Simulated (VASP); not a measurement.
Runs of VASP 6.6.1 on SiC. The structure is that of space group Cm (No. 8), or close to it. The cells are those of the table. 

| cell | gap on the mesh (eV) | pressure (GPa) | largest force (eV/Å) |
| --- | --- | --- | --- |
| a = 3.076, b = 3.076, c = 10.337 Å, angles 79.3, 79.3, 60.0°, 8 atoms | (a) | 2.1 | 1.05 |
| a = 3.076, b = 3.076, c = 10.858 Å, angles 71.4, 71.4, 60.0°, 8 atoms | 0.48 | 3.7 | 2.35 |
| a = 3.076, b = 3.076, c = 11.215 Å, angles 67.8, 67.8, 60.0°, 8 atoms | 2.18 | 3.4 | 1.47 |
| a = 3.076, b = 3.076, c = 10.183 Å, angles 83.5, 83.5, 60.0°, 8 atoms | (b) | (c) | 1.46 |
| a = 3.076, b = 3.076, c = 10.563 Å, angles 75.2, 75.2, 60.0°, 8 atoms | 0.12 | 3.5 | 1.88 |

Alike in all rows: task single point; level PBE; potentials or basis VASP PAW PBE potentials, release 64 (Si, C); no spin polarisation; k mesh 10 × 10 × 3; cutoff (eV) 520; smearing gaussian 0.05 eV.

Estimate the missing entries.

(a) 0.28; (b) 0.18; (c) 2.3.

Caveats: forces of over 1 eV/Å act on the atoms, so gaps and moduli don't describe the material at rest; semilocal functionals underestimate gaps, and a narrow one can read as zero (at least some runs); the stress differs along the axes, from -1 to 5 GPa (at least some runs); the stress differs along the axes, from -0 to 9 GPa (at least some runs); the cell stands under pressure (at least some runs); the stress differs along the axes, from -2 to 10 GPa (at least some runs).

A k mesh can miss the band edges.

Time and hardware: 5 timed runs behind this (PBE single point; inputs of 8 atoms) took 2 to 2.6 min of wall time each (median 2.4 min), on one MPI rank of AMD EPYC 9755. Launch command: `mpirun -np 1 vasp_std > vasp.out`. The hosts were shared, so the times are rough.
